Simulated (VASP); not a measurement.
A run of VASP 6.6.1:

The input INCAR:

```
PREC = Accurate ; ENCUT = 600
EDIFF = 1E-6 ; ISMEAR = 0
SIGMA = 0.1 ; LREAL = F
LASPH = T ; NELM = 100
ALGO = Normal ; ISIF = 3
LWAVE = F ; LCHARG = F
GGA = PE ; IBRION = 2
NSW = 100 ; EDIFFG = -0.01
```

KPOINTS

```
regular mesh
0
Gamma
  18 18 8
```

File POSCAR:

```
Si3As
1.0
    3.4918395316      0.0000000000      0.0000000000
   -1.7459197658      3.0240217403      0.0000000000
    0.0000000000      0.0000000000      6.5319503628
Si As
3 1
Direct
    0.3333333333      0.6666666667      0.5000000000
    0.0000000000      0.0000000000      0.7315759193
    0.0000000000      0.0000000000      0.2684240807
    0.3333333333      0.6666666667      0.0000000000
```

Potentials or basis: VASP PAW PBE potentials, release 64 (Si, As).

Launch:

```bash
$ cat potpaw_PBE.64/Si/POTCAR potpaw_PBE.64/As/POTCAR > POTCAR
$ mpirun -np 1 vasp_std > vasp.out
```

Hardware: 1 thread of Intel(R) Xeon(R) 6975P-C (Granite Rapids), with other jobs on the host.

Task: Estimate the wall time of this run.

Result: Run time: 9.7 min on 1 thread of Intel(R) Xeon(R) 6975P-C (Granite Rapids), with other jobs on the host, peak memory 0.34 GiB. Counts: scf iterations 40, k points 185, ion steps 7.
